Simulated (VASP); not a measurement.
# S (Fd-3m) in VASP: notebook

S is run at these levels: LDA, PBEsol, PBE; tasks: electric field gradients.

Program: VASP 6.6.1. These are calculated values, not measurements. Logs are shortened: lines on timing, memory, paths and dates and some standing lists are left out, and cuts for length are marked.

### Step 1. The cell of the first run

The structure is cubic, space group Fd-3m (No. 227). Conventional cell: a = 5.792 Å, b = 5.792 Å, c = 5.792 Å, α = 90.00°, β = 90.00°, γ = 90.00°. S (site symmetry -43m) has 4 S at 2.51 Å within 3.3 Å.

This isn't the form of S at room conditions, which is orthorhombic, of S8 rings.

### Step 2. Electric field gradients, LDA

INCAR reads:

```
SYSTEM = S
  PREC = Accurate
  ENCUT = 520
  EDIFF = 1E-8
  ISMEAR = -1
  SIGMA = 0.05
  LREAL = .FALSE.
  LASPH = .TRUE.
  NELM = 100
  ALGO = Normal
  ISIF = 2
  LWAVE = .FALSE.
  LCHARG = .FALSE.
  LEFG = .TRUE.
  NBANDS = 13
```

KPOINTS reads:

```
Automatic mesh
0
G
  12 12 12
  0 0 0
```

POSCAR reads:

```
S
1.0
    0.0000000000      2.8960981135      2.8960981135
    2.8960981135      0.0000000000      2.8960981135
    2.8960981135      2.8960981135      0.0000000000
S
2
Direct
    0.0000000000      0.0000000000      0.0000000000
    0.2500000000      0.2500000000      0.2500000000
```

Potentials or basis: VASP PAW LDA potentials, release 64 (S).

Run with:

```
> cat potpaw_LDA.64/S/POTCAR > POTCAR
> mpirun -np 1 vasp_std > vasp.out
```

OUTCAR:

```text
SYSTEM = S
   PREC = Accurate
   ENCUT = 520
   EDIFF = 1E-8
   ISMEAR = -1
   LREAL = .FALSE.
   LASPH = .TRUE.
   NELM = 100
   ISIF = 2

 ion  position               nearest neighbor table
   1  0.000  0.000  0.000-   2 2.51   2 2.51   2 2.51   2 2.51
   2  0.250  0.250  0.250-   1 2.51   1 2.51   1 2.51   1 2.51

  LATTYP: Found a face centered cubic cell.
 ALAT       =     5.7921962270

  Lattice vectors:

 A1 = (   0.0000000000,   2.8960981135,   2.8960981135)
 A2 = (   2.8960981135,   0.0000000000,   2.8960981135)
 A3 = (   2.8960981135,   2.8960981135,   0.0000000000)

Analysis of symmetry for initial positions (statically):
=====================================================================
 Subroutine PRICEL returns:
 Original cell was already a primitive cell.

 Routine SETGRP: Setting up the symmetry group for a
 face centered cubic supercell.

 Subroutine GETGRP returns: Found 48 space group operations
 (whereof 24 operations were pure point group operations)
 out of a pool of 48 trial point group operations.

The static configuration has the point symmetry T_d .
 The point group associated with its full space group is O_h .

Analysis of symmetry for dynamics (positions and initial velocities):
=====================================================================
 Subroutine PRICEL returns:
 Original cell was already a primitive cell.

 Routine SETGRP: Setting up the symmetry group for a
 face centered cubic supercell.

 Subroutine GETGRP returns: Found 48 space group operations
 (whereof 24 operations were pure point group operations)
 out of a pool of 48 trial point group operations.

The dynamic configuration has the point symmetry T_d .
 The point group associated with its full space group is O_h .

 Subroutine INISYM returns: Found 48 space group operations
 (whereof 24 operations are pure point group operations),
 and found     1 'primitive' translations

----------------------------------------------------------------------------------------

                                     Primitive cell

  volume of cell :      48.5814

  direct lattice vectors                    reciprocal lattice vectors
     0.000000000  2.896098113  2.896098113    -0.172646085  0.172646085  0.172646085
     2.896098113  0.000000000  2.896098113     0.172646085 -0.172646085  0.172646085
     2.896098113  2.896098113  0.000000000     0.172646085  0.172646085 -0.172646085

  length of vectors
     4.095701230  4.095701230  4.095701230     0.299031790  0.299031790  0.299031790

  position of ions in fractional coordinates (direct lattice)
     0.000000000  0.000000000  0.000000000
     0.250000000  0.250000000  0.250000000

  ion indices of the primitive-cell ions
   primitive index   ion index
                 1           1
                 2           2

----------------------------------------------------------------------------------------

 KPOINTS: Automatic mesh

Automatic generation of k-mesh.
 Grid dimensions read from file:
 generate k-points for:   12   12   12

 Generating k-lattice:

  Cartesian coordinates                     Fractional coordinates (reciprocal lattice)
    -0.014387174  0.014387174  0.014387174     0.083333333  0.000000000  0.000000000
     0.014387174 -0.014387174  0.014387174     0.000000000  0.083333333  0.000000000
     0.014387174  0.014387174 -0.014387174     0.000000000  0.000000000  0.083333333

  Length of vectors
     0.024919316  0.024919316  0.024919316

  Shift w.r.t. Gamma in fractional coordinates (k-lattice)
     0.000000000  0.000000000  0.000000000

 Subroutine IBZKPT returns following result:
 ===========================================

 Found     72 irreducible k-points:

 Following reciprocal coordinates:
            Coordinates               Weight
  0.000000  0.000000  0.000000      1.000000
  0.083333  0.000000  0.000000      8.000000
  0.166667  0.000000  0.000000      8.000000
  0.250000  0.000000  0.000000      8.000000
  0.333333  0.000000  0.000000      8.000000
  0.416667  0.000000  0.000000      8.000000
[... 16 lines left out ...]
  0.500000  0.166667  0.000000     24.000000
 -0.416667  0.166667  0.000000     24.000000
 [... further k-points ...]
   k-points           NKPTS =     72   k-points in BZ     NKDIM =     72   number of bands    NBANDS=     13
   number of dos      NEDOS =    301   number of ions     NIONS =      2
   total plane-waves  NPLWV =  27000
   dimension x,y,z NGX =    30 NGY =   30 NGZ =   30
   dimension x,y,z NGXF=    60 NGYF=   60 NGZF=   60
   ions per type =               2
   NGX,Y,Z   is equivalent  to a cutoff of  12.18, 12.18, 12.18 a.u.
   NGXF,Y,Z  is equivalent  to a cutoff of  24.35, 24.35, 24.35 a.u.
 SYSTEM =  S
   PREC   = accura    normal or accurate (medium, high low for compatibility)
   ISTART =      0    job   : 0-new  1-cont  2-samecut
   ICHARG =      2    charge: 1-file 2-atom 10-const
   ISPIN  =      1    spin polarized calculation?
   LNONCOLLINEAR =      F non collinear calculations
   LSORBIT =      F    spin-orbit coupling
   LASPH  =      T    aspherical Exc in radial PAW
   ENCUT  =  520.0 eV  38.22 Ry    6.18 a.u.   7.62  7.62  7.62*2*pi/ulx,y,z
   NELM   =    100;   NELMIN=  2; NELMDL= -5     # of ELM steps
   EDIFF  = 0.1E-07   stopping-criterion for ELM
   LREAL  =      F    real-space projection
   EDIFFG = 0.1E-06   stopping-criterion for IOM
   NSW    =      0    number of steps for IOM
   IBRION =     -1    ionic relax: 0-MD 1-quasi-New 2-CG
   NFREE  =      0    steps in history (QN), initial steepest desc. (CG)
   ISIF   =      2    stress and relaxation
   ISYM   =      2    0-nonsym 1-usesym 2-fastsym
   POTIM  = 0.5000    time-step for ionic-motion
   TEBEG  =    0.0;   TEEND  =   0.0 temperature during run
   PSTRESS=    0.0 pullay stress
   NELECT =      12.0000    total number of electrons
   NUPDOWN=      -1.0000    fix difference up-down
   EMIN   =  10.00;   EMAX   =-10.00  energy-range for DOS
   EFERMI =   0.00;   METHOD = LEGACY
   ISMEAR =    -1;   SIGMA  =   0.05  broadening in eV -4-tet -1-fermi 0-gaus
   EFERMI_NEDOS =   21; number of points for ismear=-14 and -15
   IALGO  =     38    algorithm
   IMIX   =      4    mixing-type and parameters
     AMIX     =   0.40;   BMIX     =  1.00
     AMIX_MAG =   1.60;   BMIX_MAG =  1.00
  volume/ion in A,a.u.               =      24.29       163.92
  Fermi-wavevector in a.u.,A,eV,Ry     =   1.027177  1.941083 14.355408  1.055093
  Thomas-Fermi vector in A             =   2.161108
   LORBIT       =      0    0 simple, 1 ext, 2 COOP (PROOUT), +10 PAW based schemes
   GGA     = CA    functional components
   LHFCALC =     F    Hartree Fock is set to
   AEXX    =    0.0000 exact exchange contribution
   IVDW    =     0    specifies the selected vdW correction
   LEPSILON=     F    determine dielectric tensor
   LRPA    =     F    only Hartree local field effects (RPA)
 non-spin polarized calculation
  energy-cutoff  :      520.00
  volume of cell :       48.58
 maximum number of plane-waves:      1323
   NGX = 15   NGY = 15   NGZ = 15

 number of electron      11.9999997 magnetization

 Free energy of the ion-electron system (eV)
  ---------------------------------------------------
  ext. energy  EPLUGINS =         0.00000000
  ---------------------------------------------------
  free energy    TOTEN  =        -7.49664917 eV

  energy without entropy =       -7.47994483  energy(sigma->0) =       -7.48829700

 E-fermi :   3.2384     XC(G=0):  -9.0846

 val. band max:        3.2199651361   @ k =   0.1667   0.1667   0.0000
 cond. band min:       3.2431408921   @ k =  -0.3333   0.3333   0.0000
 fundamental gap:      0.0231757559
 Fermi energy:         3.2384052490

 k-point     1 :       0.0000    0.0000    0.0000
  band No.  band energies     occupation
      1     -12.3928      2.00000
      2      -5.7493      2.00000
      3      -0.5479      2.00000
      4      -0.5479      2.00000
      5      -0.5479      2.00000
      6       2.3308      2.00000
      7       2.3308      2.00000
      8       2.3308      2.00000
      9       8.4379      0.00000
     10      11.0670      0.00000
     11      11.0670      0.00000
     12      13.6103      0.00000
     13      13.6103      0.00000
[... 354 lines left out ...]
  band No.  band energies     occupation
      1     -10.9650      2.00000
      2      -8.6577      2.00000
      3      -2.3474      2.00000
      4      -1.4854      2.00000
      5       0.2806      2.00000
      6       3.3618      0.15629
      7       3.8736      0.00001
      8       4.9446      0.00000
      9       9.4767      0.00000
     10      11.0061      0.00000
     11      11.0251      0.00000
     12      13.0066      0.00000
     13      14.4620      0.00000

 [... further k-points ...]

------------------------ aborting loop because EDIFF is reached ----------------------------------------

  FORCE on cell =-STRESS in cart. coord.  units (eV):
  Direction    XX          YY          ZZ          XY          YZ          ZX
  --------------------------------------------------------------------------------------
  -------------------------------------------------------------------------------------
  Total       -1.1346572     -1.1346572     -1.1346572      0.0000000      0.0000000      0.0000000
  in kB      -37.4201434    -37.4201434    -37.4201434      0.0000000      0.0000000      0.0000000
  external PRESSURE =     -37.4201434 kB  Pullay stress =       0.0000000 kB

 VOLUME and BASIS-vectors are now :
 -----------------------------------------------------------------------------
  energy-cutoff  :      520.00
  volume of cell :       48.58
      direct lattice vectors                 reciprocal lattice vectors
     0.000000000  2.896098113  2.896098113    -0.172646085  0.172646085  0.172646085
     2.896098113  0.000000000  2.896098113     0.172646085 -0.172646085  0.172646085
     2.896098113  2.896098113  0.000000000     0.172646085  0.172646085 -0.172646085

 POSITION                                       TOTAL-FORCE (eV/Angst)
 -----------------------------------------------------------------------------------
      0.00000      0.00000      0.00000        -0.000000     -0.000000     -0.000000
      1.44805      1.44805      1.44805         0.000000      0.000000      0.000000
 -----------------------------------------------------------------------------------
    total drift:                                0.000000     -0.000000     -0.000000

  FREE ENERGIE OF THE ION-ELECTRON SYSTEM (eV)
  ---------------------------------------------------
  free  energy   TOTEN  =        -7.4966491744 eV

  energy  without entropy=       -7.4799448291  energy(sigma->0) =       -7.48829700

 Electric field gradients (V/A^2)
---------------------------------------------------------------------
 ion       V_xx      V_yy      V_zz      V_xy      V_xz      V_yz
---------------------------------------------------------------------
   1       0.000     0.000    -0.000    -0.000    -0.000    -0.000
   2       0.000     0.000    -0.000    -0.000    -0.000    -0.000
---------------------------------------------------------------------

 Electric field gradients after diagonalization (V/A^2)
 (convention: |V_zz| > |V_xx| > |V_yy|)
----------------------------------------------------------------------
 ion       V_xx      V_yy      V_zz     asymmetry (V_yy - V_xx)/ V_zz
----------------------------------------------------------------------
   1       0.000     0.000    -0.000       0.000
   2       0.000     0.000    -0.000       0.000
----------------------------------------------------------------------

           NMR quadrupolar parameters

 Cq : quadrupolar parameter    Cq=e*Q*V_zz/h
 eta: asymmetry parameters     (V_yy - V_xx)/ V_zz
 Q  : nuclear electric quadrupole moment in mb (millibarn)
----------------------------------------------------------------------
 ion       Cq(MHz)       eta       Q (mb)
----------------------------------------------------------------------
   1      -0.000       0.000       1.000
   2      -0.000       0.000       1.000
----------------------------------------------------------------------
```

It took 52 s on 1 thread of AMD EPYC 7R13, shared host; peak memory 0.13 GiB.

What came out:

```
Free energy                             : -7.4966 eV
Pressure                                : -3.7 GPa
Band gap on the k mesh                  : zero (bands 6 and 7 overlap by 1.14 eV)
Largest electric field gradient by atom : zero within the noise of the run
```

Caveat: the cell stands under tension.

(Part 1 of 3 ends here.)
